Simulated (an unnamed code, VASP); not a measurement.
One calculation of Bi2Te3, two programs

```
CELL_PARAMETERS angstrom
4.46881 0.00000 0.00000
0.00000 10.18875 0.00000
0.00000 0.00000 25.49366
ATOMIC_POSITIONS crystal
Te 0.50000 0.80836 0.30213
Te 0.00000 0.58751 0.33013
Te 0.50000 0.93210 0.39930
Te 0.00000 0.70153 0.45056
Te 0.50000 0.47135 0.47161
Te 0.00000 0.82421 0.55950
Te 0.50000 0.59186 0.59500
Te 0.00000 0.36137 0.62165
Te 0.50000 0.72302 0.69457
Bi 0.50000 0.39421 0.35664
Bi 0.00000 0.13984 0.37544
Bi 0.00000 0.25610 0.48785
Bi 0.50000 0.02905 0.53223
Bi 0.50000 0.16304 0.63972
Bi 0.00000 0.91854 0.68058
```

Alike in both runs: task single point; functional PBE; k mesh 8 × 4 × 1; occupations gaussian, width 0.1 eV; no spin polarisation.

```csv
,VASP,unnamed code
version,VASP 6.6.1,unnamed code
potentials or method,"VASP PAW PBE potentials, release 64 (Te, Bi_d)","scalar-relativistic, plane waves, PAW"
plane-wave cutoff (eV),520,420
valence electrons in the cell,144,234
```

VASP gave:

* gap on the k mesh at the Fermi level (eV): 0.07
* least direct gap on the mesh (eV): 0.20
* rms of the force components (eV/Å): 0.008

Task: What did the unnamed code give for the same quantities?

Result: gap on the k mesh at the Fermi level (eV): 0.08; least direct gap on the mesh (eV): 0.20; rms of the force components (eV/Å): 0.006.

The functional is the same, so the differences come from potentials, cutoffs and numerics. VASP's potentials hold 144 valence electrons a cell and the unnamed code's 234, so a difference there can come from the potentials and not from the codes. The unnamed code's warnings: xc potential rough in thin density.

Spin-orbit coupling is off throughout.

Time and hardware:

|  | VASP | unnamed code |
| --- | --- | --- |
| wall time | not given | 6.7 min |
| run on | 4 cores (one MPI rank each) | 8 threads |
| processor | Intel Xeon Platinum 8259CL (Skylake/Cascade Lake) | Arm Neoverse V1 |
| launch command | `mpirun -np 4 vasp_std > vasp.out` | `dft run input.yaml --threads 8 --pin off --max-ram 15360MiB --backend cpu --events-out ev --progress --plain --runs-dir out` |

Each time is that of a single run on a shared host, so it is rough. A run may also have computed things that aren't shown. The unnamed code was a development build.
